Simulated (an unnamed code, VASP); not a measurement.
## PtS2 in VASP and in the unnamed code

File POSCAR:

```
PtS2
1.0
    3.5526240946      0.0000000000      0.0000000000
   -1.7763120473      3.0766627160      0.0000000000
    0.0000000000      0.0000000000      5.1228306135
Pt S
1 2
Direct
    0.0000000000      0.0000000000      0.0000000000
    0.3333333333      0.6666666667      0.2392542175
    0.6666666667      0.3333333333      0.7607457825
```

Contents of INCAR.step1:

```
  ALGO = Normal
  EDIFF = 1E-5
  ENCUT = 520
  GGA = PE
  ISIF = 2
  ISMEAR = 0
  LASPH = True
  LCHARG = False
  LREAL = False
  LWAVE = True
  NBANDS = 18
  NELM = 60
  PREC = Accurate
  SIGMA = 0.01
```

File INCAR.step2:

```
  ALGO = Normal
  EDIFF = 1E-7
  ENCUT = 520
  GGA = PE
  HFSCREEN = 0.2079
  ISIF = 2
  ISMEAR = 0
  ISTART = 1
  LASPH = True
  LCHARG = False
  LHFCALC = True
  LREAL = False
  LWAVE = False
  NBANDS = 18
  NELM = 60
  PREC = Accurate
  PRECFOCK = Normal
  SIGMA = 0.01
```

KPOINTS

```
k-points
0
Gamma
  6 6 2
```

Input for the unnamed code:

```yaml
crystal:
  lattice:
    - [3.5526240946, 0.0, 0.0]
    - [-1.7763120473, 3.076662716, 0.0]
    - [0.0, 0.0, 5.1228306135]
  atoms:
    - { symbol: Pt, position: [0.0, 0.0, 0.0] }
    - { symbol: S, position: [0.3333333333, 0.6666666667, 0.2392542175] }
    - { symbol: S, position: [0.6666666667, 0.3333333333, 0.7607457825] }
kpoints:
  mp_grid: { grid: [6, 6, 2] }
hamiltonian:
  xc: hse06
scf:
  occupations: { method: fixed }
  n_extra_bands: 4
output:
  forces: true
  stress: true
  eigenvalues: true
```

Alike in both runs: task single point; functional HSE06; k mesh 6 × 6 × 2; no spin polarisation.

```csv
,VASP,unnamed code
version,VASP 6.6.1,unnamed code
potentials or method,"VASP PAW PBE potentials, release 64 (Pt, S)","plane waves, PAW"
plane-wave cutoff (eV),520,420
occupations,"gaussian, width 0.01 eV",fixed
valence electrons in the cell,22,30
```

The unnamed code gave:

| Item | Value |
| --- | --- |
| gap on the k mesh at the Fermi level (eV) | 1.45 |
| pressure (GPa) | -0.9 |
| traceless stress, the component that is largest in VASP (GPa) | 0.89 |
| rms of the force components (eV/Å) | 0.174 |

Question: What did VASP give for the same quantities?

Answer: gap on the k mesh at the Fermi level (eV): 1.42; pressure (GPa): -1.4; traceless stress, the component that is largest in VASP (GPa): 0.90; rms of the force components (eV/Å): 0.188.

Atom by atom the forces differ by 0.014 eV/Å (rms over components). VASP's potentials hold 22 valence electrons a cell and the unnamed code's 30, so a difference there can come from the potentials and not from the codes. The unnamed code's warnings: stress exchange threshold loose, stress scf threshold loose.

The k mesh is coarse, so the values compare programs but aren't converged. Spin-orbit coupling is off throughout.

How long it took:

- unnamed code: 8.1 s of wall time on 4 threads of an Intel Xeon 6975P-C (Granite Rapids), started by `dft run input.yaml --threads 4 --pin off --max-ram 3686MiB --backend cpu --events-out ev --progress --plain --runs-dir out`.

Each run was timed once on a shared host, so it is rough. A time includes anything else that the run computed. The unnamed code was a development build.
